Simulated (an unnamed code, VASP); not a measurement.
# PbO: VASP beside the unnamed code

```xyz
2
Lattice="0.0000 2.7988 2.7988 2.8091 0.0000 2.7988 2.8091 2.7988 0.0000" Properties=species:S:1:pos:R:3 pbc="T T T"
Pb    0.0000    0.0000    0.0000
O     1.4046    1.3994    1.3994
```

Change from the starting cell: uniaxial_x strain +0.4%.

Alike in both runs: task single point; functional HSE06; k mesh 6 × 6 × 6; no spin polarisation.

|  | VASP | unnamed code |
| --- | --- | --- |
| version | VASP 6.6.1 | unnamed code |
| potentials or method | VASP PAW PBE potentials, release 64 (Pb_d, O) | plane waves, PAW |
| plane-wave cutoff (eV) | 520 | 420 |
| occupations | gaussian, width 0.01 eV | fixed |
| valence electrons in the cell | 20 | 20 |

The unnamed code gave:

| Property | Result |
| --- | --- |
| gap on the k mesh at the Fermi level (eV) | 1.10 |
| pressure (GPa) | 0.1 |

Q: What did VASP give for the same quantities?

A: gap on the k mesh at the Fermi level (eV): 1.09; pressure (GPa): 0.2.

The unnamed code's warnings: stress exchange threshold loose, stress scf threshold loose.

Spin-orbit coupling is off throughout.
